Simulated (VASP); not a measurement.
**TlC4F5 (a cell with a defect): single point with PBE**

TlC4F5 (a cell with a defect):

```xyz
10
Lattice="5.0407 -0.0044 0.0735 -1.7252 5.5166 0.0726 -2.0670 -2.2515 5.5514" Properties=species:S:1:pos:R:3 pbc="T T T"
Tl   -3.8090    3.2131    5.6202
C    -0.7615   -1.1981    4.2448
C     2.0927    4.1803    1.0052
C    -0.9738    0.1154    4.0940
C     2.5475    3.0660    1.5874
F     0.5415   -1.5797    4.3172
F     0.8177    5.0401    1.4824
F    -0.1499    1.1233    3.6187
F     1.6567    2.2814    2.4282
F    -2.4463    0.5099    4.0944
```

```json
{
 "Program": "VASP 6.6.1",
 "Task": "single point",
 "Functional": "PBE",
 "Potentials or basis": "VASP PAW PBE potentials, release 64 (Tl_d, C, F)",
 "Cutoff": "520 eV",
 "k mesh": "3 × 3 × 3",
 "Occupations": "gaussian, width 0.1 eV",
 "Spin": "no spin polarisation",
 "Dipole correction": "no",
 "Further INCAR settings": "ALGO = Normal; EDIFF = 1e-07; NBANDS = 43"
}
```

```yaml
Pressure: -3.2 GPa
Largest_force: 4.050 eV/Å
Band_gap_on_the_k_mesh: 1.89 eV
```

Forces on the atoms (eV/Å):
```
Tl   1.865  0.926 -1.608
C    0.314  0.664  1.481
C   -2.337 -0.778  2.684
C   -2.792  2.405 -1.281
C   -0.974 -0.878  0.134
F    0.219 -0.324 -0.452
F    0.503 -0.732 -0.742
F   -1.976 -2.105  0.847
F    1.178  1.418 -1.304
F    3.999 -0.595  0.243
```

Stress tensor (GPa, compression positive):
```
-6.88  0.85  0.79
 0.85 -2.22  0.42
 0.79  0.42 -0.53
```

Levels at points of the mesh, in eV from the valence-band top:
```csv
k point,band 28,band 29,band 30,band 31,band 32,band 33,band 34,band 35,band 36,band 37
"(0.00, 0.00, 0.00)",-3.75,-2.82,-1.75,-1.32,-0.06,2.16,2.60,3.60,3.81,4.35
```

Wall time 62 s on 1 thread of Intel(R) Xeon(R) 6975P-C (Granite Rapids) (shared host), peak memory 0.32 GiB.

Caveat: the k points lie up to 0.48 Å⁻¹ apart; spin-orbit coupling is left out, which moves the levels of the heavy elements.
